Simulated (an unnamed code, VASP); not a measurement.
AlPt in VASP and in the unnamed code

```
Al Pt
1.0
     2.15859   -2.15859    0.00000
     2.15859    2.15859    0.00000
     0.00000    0.00000    3.07838
Al Pt
1 1
Direct
  0.00000 0.00000 0.00000
  0.50000 0.50000 0.50000
```

Alike in both runs: task relaxation of cell and atoms; functional PBEsol; k mesh 14 × 14 × 14; occupations gaussian, width 0.1 eV; no spin polarisation.

```csv
,VASP,unnamed code
version,VASP 6.6.1,unnamed code
potentials or method,"VASP PAW PBE potentials, release 64 (Al, Pt), cutoff 600 eV","scalar-relativistic, plane waves, PAW"
valence electrons in the cell,13,21
```

The unnamed code gave:

```
gap on the k mesh at the Fermi level, each at its own relaxed structure (eV) : none
relaxed volume (Å³/atom)                                                     : 14.33
relaxed length of the cell vector where the two differ most (Å)              : 3.152
```

Question: What did VASP give for the same quantities?

Answer: gap on the k mesh at the Fermi level, each at its own relaxed structure (eV): none; relaxed volume (Å³/atom): 14.33; relaxed length of the cell vector where the two differ most (Å): 3.078.

VASP's potentials were made for PBE, not for PBEsol. A gap of «none» marks a metal or a gap that the smearing closes. VASP's potentials hold 13 valence electrons a cell and the unnamed code's 21, so a difference there can come from the potentials and not from the codes. The unnamed code's warnings: structure snapped to symmetry.

Neither program's run includes spin-orbit coupling.
